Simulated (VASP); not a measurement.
Runs of VASP 6.6.1 on Gd. The structure is that of space group P6_3/mmc (No. 194), or close to it. The cells are those of the table. 

| spin | cell | gap on the mesh (eV) | pressure (GPa) | moment (μB) |
| --- | --- | --- | --- | --- |
| collinear, ferromagnetic start | a = 3.648, b = 3.648, c = 5.833 Å, angles 90.0, 90.0, 120.0°, 2 atoms | none | -0.1 | (a) |
| collinear, antiferromagnetic start | a = 3.714, b = 3.714, c = 5.951 Å, angles 90.0, 90.0, 120.0°, 2 atoms | none | -2.3 | 0.00 |
| collinear, antiferromagnetic start | a = 3.521, b = 3.521, c = 5.641 Å, angles 90.0, 90.0, 120.0°, 2 atoms | none | 3.2 | 0.00 |
| collinear, antiferromagnetic start | a = 3.571, b = 3.571, c = 5.721 Å, angles 90.0, 90.0, 120.0°, 2 atoms | none | (b) | 0.00 |

Alike in all rows: task single point; level PBE; potentials or basis VASP PAW PBE potentials, release 64 (Gd); k mesh 13 × 13 × 7; cutoff (eV) 520; smearing fermi-dirac 0.05 eV.

Fill in the values left out.

(a) 15.34; (b) 1.5.

Caveats: spin-orbit coupling is left out, which moves the levels of the heavy elements; semilocal functionals describe open f shells poorly, which spoils levels, moments and volumes; the antiferromagnetic order is the one typed at the start, and another may lie lower (at least some runs); the cell stands under pressure (at least some runs).

A k mesh can miss the band edges, and the runs leave out spin-orbit coupling on Gd.

A gap of «none» marks levels without a gap at the run's occupations.

Time and hardware: 4 timed runs behind this (PBE single point; inputs of 2 atoms) took 9.8 to 32 min of wall time each, on one MPI rank of various AMD EPYC and Intel Xeon processors. Launch command: `mpirun -np 1 vasp_std > vasp.out`. The hosts were shared with other jobs.
